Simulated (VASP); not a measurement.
# HfPd2N4 in VASP: notebook, part 2 of 2

VASP 6.6.1. The steps go on from the part before.

## Step 4: Single point, PBE

This run uses another cell than the first one, of 11.54 Å³/atom.

The input, INCAR:

```
PREC = Accurate
ENCUT = 600
EDIFF = 1E-6
ISMEAR = 0
SIGMA = 0.15
LREAL = F
LASPH = T
NELM = 120
ALGO = Normal
ISIF = 2
LWAVE = F
LCHARG = F
GGA = PE
NBANDS = 34
GGA_COMPAT = F
```

The input, KPOINTS:

```
Automatic mesh
0
Gamma
  3 3 3
```

The input, POSCAR:

```
HfPd2N4
1.0
   -2.7693607490      2.7693607490      2.6323030801
    2.7693607490     -2.7693607490      2.6323030801
    2.7693607490      2.7693607490     -2.6323030801
Hf Pd N
1 2 4
Direct
    0.0000000000      0.0000000000      0.0000000000
    0.7500000000      0.2500000000      0.5000000000
    0.2500000000      0.7500000000      0.5000000000
    0.2724995766      0.2724995766      0.5449991532
    0.7275004234      0.7275004234      0.4550008468
    0.2724995766      0.7275004234      0.0000000000
    0.7275004234      0.2724995766      0.0000000000
```

Potentials or basis: VASP PAW PBE potentials, release 64 (Hf_pv, Pd, N).

Started as:

```sh
cat potpaw_PBE.64/Hf_pv/POTCAR potpaw_PBE.64/Pd/POTCAR potpaw_PBE.64/N/POTCAR > POTCAR
mpirun -np 1 vasp_std > vasp.out
```

OUTCAR:

```text
PREC = Accurate
   ENCUT = 600
   EDIFF = 1E-6
   ISMEAR = 0
   LREAL = F
   LASPH = T
   NELM = 120
   ISIF = 2
   GGA = PE

 ion  position               nearest neighbor table
   1  0.000  0.000  0.000-   6 2.13   7 2.13   4 2.13   5 2.13   2 3.07   3 3.07   2 3.07   3 3.07
                             3 3.07   2 3.07   3 3.07   2 3.07
   2  0.750  0.250  0.500-   4 2.37   5 2.37   7 2.37   7 2.37   6 2.37   6 2.37   4 2.37   5 2.37
                             3 2.63   3 2.63   1 3.07   1 3.07   1 3.07   1 3.07
   3  0.250  0.750  0.500-   4 2.37   5 2.37   6 2.37   6 2.37   7 2.37   7 2.37   4 2.37   5 2.37
                             2 2.63   2 2.63   1 3.07   1 3.07   1 3.07   1 3.07
   4  0.272  0.272  0.545-   1 2.13   3 2.37   2 2.37   3 2.37   2 2.37
   5  0.728  0.728  0.455-   1 2.13   2 2.37   3 2.37   2 2.37   3 2.37
   6  0.272  0.728  0.000-   1 2.13   2 2.37   3 2.37   3 2.37   2 2.37
   7  0.728  0.272  0.000-   1 2.13   3 2.37   2 2.37   2 2.37   3 2.37

  LATTYP: Found a body centered tetragonal cell.
 ALAT       =     5.5387214980
 C/A-ratio  =     0.9505092759

  Lattice vectors:

 A1 = (  -2.7693607490,   2.7693607490,   2.6323030801)
 A2 = (   2.7693607490,  -2.7693607490,   2.6323030801)
 A3 = (   2.7693607490,   2.7693607490,  -2.6323030801)

Analysis of symmetry for initial positions (statically):
=====================================================================
 Subroutine PRICEL returns:
 Original cell was already a primitive cell.

 Routine SETGRP: Setting up the symmetry group for a
 body centered tetragonal supercell.

 Subroutine GETGRP returns: Found 16 space group operations
 (whereof 16 operations were pure point group operations)
 out of a pool of 16 trial point group operations.

The static configuration has the point symmetry D_4h.

Analysis of symmetry for dynamics (positions and initial velocities):
=====================================================================
 Subroutine PRICEL returns:
 Original cell was already a primitive cell.

 Routine SETGRP: Setting up the symmetry group for a
 body centered tetragonal supercell.

[... 120 lines left out ...]
   GGA     = PE    functional components
   LHFCALC =     F    Hartree Fock is set to
   AEXX    =    0.0000 exact exchange contribution
   IVDW    =     0    specifies the selected vdW correction
   LEPSILON=     F    determine dielectric tensor
   LRPA    =     F    only Hartree local field effects (RPA)
 non-spin polarized calculation
 Gauss-broadening in eV      SIGMA  =   0.15
  energy-cutoff  :      600.00
  volume of cell :       80.75
 maximum number of plane-waves:      2731
 NGX is ok and might be reduce to    40
   NGX = 19   NGY = 19   NGZ = 19

 number of electron      49.9999998 magnetization

 Free energy of the ion-electron system (eV)
  ---------------------------------------------------
  ext. energy  EPLUGINS =         0.00000000
  ---------------------------------------------------
  free energy    TOTEN  =       -46.34714571 eV

  energy without entropy =      -46.31038252  energy(sigma->0) =      -46.32876411

 E-fermi :   6.8200     XC(G=0): -12.2930

 val. band max:        6.6896467253   @ k =  -0.3333   0.3333   0.0000
 cond. band min:       6.8450759937   @ k =   0.0000   0.0000   0.0000
 fundamental gap:      0.1554292683
 Fermi energy:         6.8199854114

 k-point     1 :       0.0000    0.0000    0.0000
  band No.  band energies     occupation
      1     -24.2555      2.00000
      2     -24.0008      2.00000
      3     -24.0008      2.00000
      4      -8.8780      2.00000
      5      -7.0298      2.00000
      6      -6.0616      2.00000
[... 211 lines left out ...]
     33      11.0315      0.00000
     34      13.6396      0.00000

------------------------ aborting loop because EDIFF is reached ----------------------------------------

  FORCE on cell =-STRESS in cart. coord.  units (eV):
  Direction    XX          YY          ZZ          XY          YZ          ZX
  --------------------------------------------------------------------------------------
  -------------------------------------------------------------------------------------
  Total       -0.7398904     -0.7398904     -0.1568448      0.0000000      0.0000000      0.0000000
  in kB      -14.6798986    -14.6798986     -3.1119005      0.0000000      0.0000000      0.0000000
  external PRESSURE =     -10.8238992 kB  Pullay stress =       0.0000000 kB

 VOLUME and BASIS-vectors are now :
 -----------------------------------------------------------------------------
  energy-cutoff  :      600.00
  volume of cell :       80.75
      direct lattice vectors                 reciprocal lattice vectors
    -2.769360749  2.769360749  2.632303080     0.000000000  0.180547081  0.189947732
     2.769360749 -2.769360749  2.632303080     0.180547081  0.000000000  0.189947732
     2.769360749  2.769360749 -2.632303080     0.180547081  0.180547081  0.000000000

 POSITION                                       TOTAL-FORCE (eV/Angst)
 -----------------------------------------------------------------------------------
      0.00000      0.00000      0.00000        -0.000000     -0.000000      0.000000
      0.00000      2.76936      1.31615        -0.000000     -0.000000      0.000000
      2.76936      0.00000      1.31615        -0.000000     -0.000000      0.000000
      1.50930      1.50930     -0.00000        -0.051631     -0.051631      0.000000
      1.26006      1.26006      2.63230         0.051631      0.051631     -0.000000
      1.26006     -1.26006      2.63230         0.051631     -0.051631      0.000000
     -1.26006      1.26006      2.63230        -0.051631      0.051631     -0.000000
 -----------------------------------------------------------------------------------
    total drift:                                0.000000      0.000000      0.000000

  FREE ENERGIE OF THE ION-ELECTRON SYSTEM (eV)
  ---------------------------------------------------
  free  energy   TOTEN  =       -46.3471457076 eV

  energy  without entropy=      -46.3103825175  energy(sigma->0) =      -46.32876411
```

OSZICAR:

```text
N       E                     dE             d eps       ncg     rms          rms(c)
DAV:   1     0.345508976516E+03    0.34551E+03   -0.28361E+04   408   0.161E+03
DAV:   2    -0.308336899828E+02   -0.37634E+03   -0.35330E+03   474   0.386E+02
DAV:   3    -0.564910116210E+02   -0.25657E+02   -0.24793E+02   494   0.975E+01
[... 11 lines left out ...]
DAV:  15    -0.463472236269E+02   -0.28772E-04   -0.46456E-04   452   0.114E-01    0.109E-01
DAV:  16    -0.463472110038E+02    0.12623E-04   -0.26345E-05   456   0.316E-02    0.681E-02
DAV:  17    -0.463471448959E+02    0.66108E-04   -0.88443E-05   504   0.926E-02    0.690E-03
DAV:  18    -0.463471460828E+02   -0.11869E-05   -0.17837E-05   446   0.227E-02    0.961E-03
DAV:  19    -0.463471457076E+02    0.37522E-06   -0.47702E-07   216   0.388E-03
   1 F= -.46347146E+02 E0= -.46328764E+02  d E =-.367632E-01
```

stdout:

```text
POSCAR found type information on POSCAR HfPdN
 POSCAR found :  3 types and       7 ions
 scaLAPACK will be used
 LDA part: xc-table for (Slater+PW92), standard interpolation
 POSCAR, INCAR and KPOINTS ok, starting setup
 FFT: planning ... GRIDC
 FFT: planning ... GRID_SOFT
 FFT: planning ... GRID
 WAVECAR not read
 entering main loop
```

Run time: 72 s. Hardware: 1 thread of Intel Xeon 8259CL, shared host; peak memory 0.24 GiB.

What came out:

```yaml
Free_energy: -46.3471 eV
Pressure: -1.1 GPa
Largest_force: 0.073 eV/Å
Band_gap_on_the_k_mesh: zero (bands 25 and 26 overlap by 1.65 eV)
```

Forces on the atoms (eV/Å):
```
Hf   0.000  0.000  0.000
Pd   0.000  0.000  0.000
Pd   0.000  0.000  0.000
N   -0.052 -0.052  0.000
N    0.052  0.052  0.000
N    0.052 -0.052  0.000
N   -0.052  0.052  0.000
```

Levels at points of the mesh, in eV from the Fermi level:
```csv
k point,band 21,band 22,band 23,band 24,band 25,band 26,band 27,band 28,band 29,band 30
"(0.00, 0.00, 0.00)",-1.95,-1.77,-1.52,-0.98,-0.29,-0.29,0.03,0.18,0.87,2.15
```

Caveat: the k points lie up to 0.55 Å⁻¹ apart, too coarse for converged energies and pressures of a metal; spin-orbit coupling is left out, which moves the levels of the heavy elements.

## Step 5: Single point, PBE

This run uses another cell than the first one, of 11.43 Å³/atom.

The input, INCAR:

```
ALGO     = Normal         # electronic algorithm
EDIFF    = 1E-6           # SCF threshold, eV
ENCUT    = 600            # plane-wave cutoff, eV
GGA      = PE             # functional
GGA_COMPAT= False        
ISIF     = 2              # what is computed and relaxed
ISMEAR   = 0              # smearing method
LASPH    = True           # aspherical terms in the spheres
LCHARG   = True           # write CHGCAR
LELF     = True           # ELF
LREAL    = False          # projectors in reciprocal space
LVHAR    = True         
LWAVE    = False          # write WAVECAR
NBANDS   = 34             # bands
NELM     = 120            # most SCF steps
PREC     = Accurate       # precision mode
SIGMA    = 0.15           # smearing width, eV
```

The input, KPOINTS:

```
k-points
0
Gamma
  4 4 4
```

The input, POSCAR:

```
HfPd2N4
1.0
   -2.1077472719      2.1077472719      4.5039684798
    2.1077472719     -2.1077472719      4.5039684798
    2.1077472719      2.1077472719     -4.5039684798
Hf Pd N
1 2 4
Direct
    0.0000000000      0.0000000000      0.0000000000
    0.3316744463      0.3316744463      0.0000000000
    0.6683255537      0.6683255537      0.0000000000
    0.5000000000      0.0000000000      0.5000000000
    0.0000000000      0.5000000000      0.5000000000
    0.7500000000      0.2500000000      0.5000000000
    0.2500000000      0.7500000000      0.5000000000
```

Started as:

```sh
cat potpaw_PBE.64/Hf_pv/POTCAR potpaw_PBE.64/Pd/POTCAR potpaw_PBE.64/N/POTCAR > POTCAR
mpirun -np 1 vasp_std > vasp.out
```

Run time: 2.2 min. Hardware: 1 thread of Intel Xeon 8259CL, shared host; peak memory 0.34 GiB.

Results (log left out):

* Free energy: -47.8551 eV
* Pressure: -0.9 GPa
* Largest force: 0.010 eV/Å
* Band gap on the k mesh: zero (bands 25 and 26 overlap by 0.18 eV)

Forces in eV/Å, atoms in the order of the input:
```
Hf   0.000  0.000  0.000
Pd   0.000  0.000 -0.010
Pd   0.000  0.000  0.010
N    0.000  0.000  0.000
N    0.000  0.000  0.000
N    0.000  0.000  0.000
N    0.000  0.000  0.000
```

Levels at points of the mesh, in eV from the Fermi level:
```
           k point  band 23  band 24  band 25  band 26  band 27  band 28
(0.00, 0.00, 0.00)    -0.99    -0.99    -0.21     0.77     1.34     1.34
(0.50, 0.00, 0.00)    -0.92    -0.28    -0.20    -0.19     1.11     1.16
(0.50, 0.50, 0.00)    -1.27    -1.23    -0.73    -0.13     1.94     2.24
(0.50, 0.50, 0.50)    -0.69    -0.60    -0.19    -0.19     1.38     1.38
```

Caveat: the k points lie up to 0.41 Å⁻¹ apart; spin-orbit coupling is left out, which moves the levels of the heavy elements.

## Step 6: Summary

```tsv
cell	k mesh	gap on the mesh (eV)	pressure (GPa)	largest force (eV/Å)
a = 4.662 Å, angles 108.4, 108.4, 111.6°, 7 atoms, atomic positions A	3 × 3 × 3	none	-1.5	0.01
a = 4.665 Å, angles 108.4, 108.4, 111.6°, 7 atoms, atomic positions B	3 × 3 × 3	none	-1.9	0.01
a = 4.719 Å, angles 108.1, 108.1, 112.2°, 7 atoms, atomic positions C	3 × 3 × 3	none	-1.1	0.07
a = 5.401 Å, angles 134.1, 134.1, 67.0°, 7 atoms, atomic positions D	4 × 4 × 4	none	-0.9	0.01
```

Alike in all rows: task single point; level PBE; potentials or basis VASP PAW PBE potentials, release 64 (Hf_pv, Pd, N); no spin polarisation; cutoff (eV) 600; smearing gaussian 0.15 eV.

Caveats: all runs use coarse meshes; spin-orbit coupling is left out, which moves the levels of the heavy elements.

Absolute energies hang on the potentials; compare differences alone.

The gap in the log of VASP goes by the Fermi energy; the results here count the filled bands.